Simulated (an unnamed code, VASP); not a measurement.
**Two plane-wave programs on ZrB2**

```
Zr B
1.0
     3.16500    0.03165    0.03165
    -1.55509    2.72515    0.01158
     0.03520    0.03520    3.52000
Zr B
1 2
Direct
  0.00000 0.00000 0.00000
  0.33333 0.66667 0.50000
  0.66667 0.33333 0.50000
```

Change from the starting cell: equal xy, yz and zx shear strains of +2 %, PAW files.

Alike in both runs: task electric field gradients; functional PBE; k mesh 12 × 12 × 9; occupations fermi-dirac, width 0.05 eV; no spin polarisation.

```csv
,VASP,unnamed code
version,VASP 6.6.1,unnamed code
potentials or method,"VASP PAW PBE potentials, release 64 (Zr_sv, B)","PAW with the unnamed code's default frozen-core files, scalar-relativistic"
plane-wave cutoff (eV),420,420
valence electrons in the cell,18,18
```

|  | VASP | unnamed code | unnamed code less VASP |
| --- | --- | --- | --- |
| rms of the force components (eV/Å) | 0.019 | 0.019 | +0.0001 |
| size of Vzz on the site where it differs most (V/Å²) | 53.4 | 56.3 | +2.89 |

Atom by atom the forces differ by 0.000 eV/Å (rms over components). With one functional, cell and mesh, what is left measures potentials, basis and numerics.

Run times:

|  | VASP | unnamed code |
| --- | --- | --- |
| wall time | not given | 16 s |
| run on | 1 core | 1 thread |
| processor | virtual AMD Turin | Arm Neoverse V2 |
| launch command | `mpirun -np 1 vasp_std > vasp.out` | `dft run input.yaml --threads 1 --pin off --max-ram 6144MiB --backend cpu --events-out ev --progress --plain --runs-dir out` |

Each time is that of a single run on a host shared with other jobs, which can slow it. A run may also have computed things that aren't shown. The unnamed code was a development build.
